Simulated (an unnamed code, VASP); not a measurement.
## One calculation of TiC, two programs

```xyz
8
Lattice="4.2934 0.0000 0.0000 0.0000 -4.2934 0.0000 0.0000 0.0000 -4.2934" Properties=species:S:1:pos:R:3 pbc="T T T"
Ti   -0.0667    0.0000    0.0000
Ti    2.1467   -2.1467    0.0000
Ti    2.1467    0.0000   -2.1467
Ti    0.0000   -2.1467   -2.1467
C     2.1467    0.0000    0.0000
C     0.0000   -2.1467    0.0000
C     0.0000    0.0000   -2.1467
C     2.1467   -2.1467   -2.1467
```

Alike in both runs: task single point; functional PBEsol; k mesh 14 × 14 × 14; occupations gaussian, width 0.15 eV; no spin polarisation.

```csv
,VASP,unnamed code
version,VASP 6.6.1,unnamed code
potentials or method,"VASP PAW PBE potentials, release 64 (Ti_sv, C)","scalar-relativistic, plane waves, PAW"
plane-wave cutoff (eV),520,420
valence electrons in the cell,64,64
```

VASP gave:

| Property | Result |
| --- | --- |
| gap on the k mesh at the Fermi level (eV) | none |
| pressure (GPa) | 0.4 |
| traceless stress, the component that is largest in VASP (GPa) | 0.20 |
| rms of the force components (eV/Å) | 0.248 |

**Question.** What did the unnamed code give for the same quantities?

**Answer.** gap on the k mesh at the Fermi level (eV): none; pressure (GPa): 0.2; traceless stress, the component that is largest in VASP (GPa): 0.20; rms of the force components (eV/Å): 0.248.

VASP's potentials were made for PBE, not for PBEsol. Atom by atom the forces differ by 0.001 eV/Å (rms over components). A gap of «none» marks a metal or a gap that the smearing closes. With one functional, cell and mesh, what is left measures potentials, basis and numerics.

How long it took:

- unnamed code: 76 s of wall time on 1 thread of an Intel Xeon Platinum 8488C (Sapphire Rapids), started by `dft run input.yaml --threads 1 --pin off --max-ram 2560MiB --backend cpu --events-out ev --progress --plain --runs-dir out`.

Each run was timed once on a host shared with other jobs, which can slow it. A time includes anything else that the run computed. The unnamed code was a development build.
